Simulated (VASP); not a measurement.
Input of a VASP 6.6.1 run:

The input POSCAR:

```
MgSe
1.0
    0.0000000000      2.9735406511      2.9735406511
    2.9735406511      0.0000000000      2.9735406511
    2.9735406511      2.9735406511      0.0000000000
Mg Se
1 1
Direct
    0.0000000000      0.0000000000      0.0000000000
    0.2500000000      0.2500000000      0.2500000000
```

INCAR.step1

```
SYSTEM = MgSe
PREC = Accurate ; ENCUT = 660
ISMEAR = 0 ; SIGMA = 0.01
LREAL = .FALSE. ; LASPH = .TRUE.
NELM = 120 ; NBANDS = 11
GGA = PE ; ALGO = Normal
EDIFF = 1E-5 ; LWAVE = .TRUE.
LCHARG = .FALSE. ; GGA_COMPAT = .FALSE.
```

Contents of INCAR.step2:

```
SYSTEM = MgSe
PREC = Accurate ; ENCUT = 660
EDIFF = 1E-6 ; ISMEAR = 0
SIGMA = 0.01 ; LREAL = .FALSE.
LASPH = .TRUE. ; NELM = 120
ALGO = Normal ; ISIF = 2
LWAVE = .FALSE. ; LCHARG = .FALSE.
METAGGA = R2SCAN ; LMIXTAU = .TRUE.
NBANDS = 11 ; ISTART = 1
GGA_COMPAT = .FALSE.
```

Contents of KPOINTS:

```
regular mesh
0
G
  6 6 6
  0 0 0
```

Potentials or basis: VASP PAW PBE potentials, release 64 (Mg, Se).

Command:

```sh
$ cat potpaw_PBE.64/Mg/POTCAR potpaw_PBE.64/Se/POTCAR > POTCAR
$ cp INCAR.step1 INCAR
$ mpirun -np 1 vasp_std > vasp.out
$ cp INCAR.step2 INCAR
$ mpirun -np 1 vasp_std > vasp.out
```

(1) Estimate the band gap on the k mesh.

(2) Predict the pressure.

Answers

(1) 3.32 eV, direct.

(2) -0.2 GPa.

Caveat: the PAW data sets were made with another functional, which shifts forces and pressure a little.

Cost: the r2SCAN single point behind this (2 atoms in its input) took 54 s (wall time) on one MPI rank of AMD EPYC 9R45 (Zen 5). The host was shared with other jobs.
